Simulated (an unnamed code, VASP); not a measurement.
# MgO2: VASP beside the unnamed code

```
Mg O
1.0
     1.48440    0.85702    3.49398
    -1.48440    0.85702    3.49398
     0.00000   -1.71404    3.49398
Mg O
1 2
Direct
  0.00000 0.00000 0.00000
  0.42879 0.42879 0.42879
  0.57121 0.57121 0.57121
```

Change from the starting cell: strain -0.0750 x Voigt [1, 1, 0, 0, 0, 0], atoms carried along.

Alike in both runs: task single point; functional r2SCAN; k mesh 12 × 12 × 12; occupations gaussian, width 0.05 eV; no spin polarisation.

```csv
,VASP,unnamed code
version,VASP 6.6.1,unnamed code
potentials or method,"VASP PAW PBE potentials, release 64 (Mg_sv, O)","scalar-relativistic, plane waves, PAW"
plane-wave cutoff (eV),920,500
valence electrons in the cell,22,22
```

The unnamed code gave:

| Property | Result |
| --- | --- |
| gap on the k mesh at the Fermi level (eV) | 2.62 |
| least direct gap on the mesh (eV) | 2.62 |
| pressure (GPa) | 16.1 |
| traceless stress, the component that is largest in VASP (GPa) | -17.95 |
| rms of the force components (eV/Å) | 0.686 |

Estimate VASP's values.

gap on the k mesh at the Fermi level (eV): 2.60; least direct gap on the mesh (eV): 2.60; pressure (GPa): 17.2; traceless stress, the component that is largest in VASP (GPa): -16.76; rms of the force components (eV/Å): 0.612.

VASP's potentials were made for PBE, not for r2SCAN. Atom by atom the forces differ by 0.074 eV/Å (rms over components). The functional is the same, so the differences come from potentials, cutoffs and numerics.

Time and hardware:

|  | VASP | unnamed code |
| --- | --- | --- |
| wall time | not given | 9.8 s |
| run on | 1 core | 1 thread |
| processor | Intel Xeon Platinum 8375C (Ice Lake) | AMD EPYC (Zen 3) |
| launch command | `mpirun -np 1 vasp_std > vasp.out` | `dft run input.yaml --threads 1 --pin off --max-ram 2560MiB --backend cpu --events-out ev --progress --plain --runs-dir out` |

Each run was timed once on a host shared with other jobs, which can slow it. A time includes anything else that the run computed. The unnamed code was a development build. These times show the scale of the cost.
